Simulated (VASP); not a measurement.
A run of VASP 6.6.1:

Contents of INCAR:

```
SYSTEM = Cd4W
ALGO = Normal ; EDIFF = 1E-7
ENCUT = 520 ; GGA = PE
ISIF = 2 ; ISMEAR = 0
LASPH = .TRUE. ; LCHARG = .FALSE.
LREAL = .FALSE. ; LWAVE = .FALSE.
NBANDS = 39 ; NELM = 100
PREC = Accurate ; SIGMA = 0.1
```

KPOINTS

```
k-points
0
G
  4 4 4
  0 0 0
```

Contents of POSCAR:

```
Cd4W
1.0
   -2.9995736300      2.9995736300      2.9995736300
    2.9995736300     -2.9995736300      2.9995736300
    2.9995736300      2.9995736300     -2.9995736300
Cd W
4 1
Direct
    0.5000000000      0.5000000000      0.5000000000
    0.5000000000      0.0000000000      0.0000000000
    0.0000000000      0.0000000000      0.5000000000
    0.0000000000      0.5000000000      0.0000000000
    0.0000000000      0.0000000000      0.0000000000
```

Potentials or basis: VASP PAW PBE potentials, release 64 (Cd, W_sv).

Command:

```sh
$ cat potpaw_PBE.64/Cd/POTCAR potpaw_PBE.64/W_sv/POTCAR > POTCAR
$ mpirun -np 1 vasp_std > vasp.out
```

Hardware: 1 thread of AMD EPYC 9R45 96-Core Processor (Zen 5), with other jobs on the host.

Estimate the wall time of this run.

Run time: 19 s on 1 thread of AMD EPYC 9R45 96-Core Processor (Zen 5), on a shared host, peak memory 0.21 GiB. Counts: scf iterations 14, k points 8.
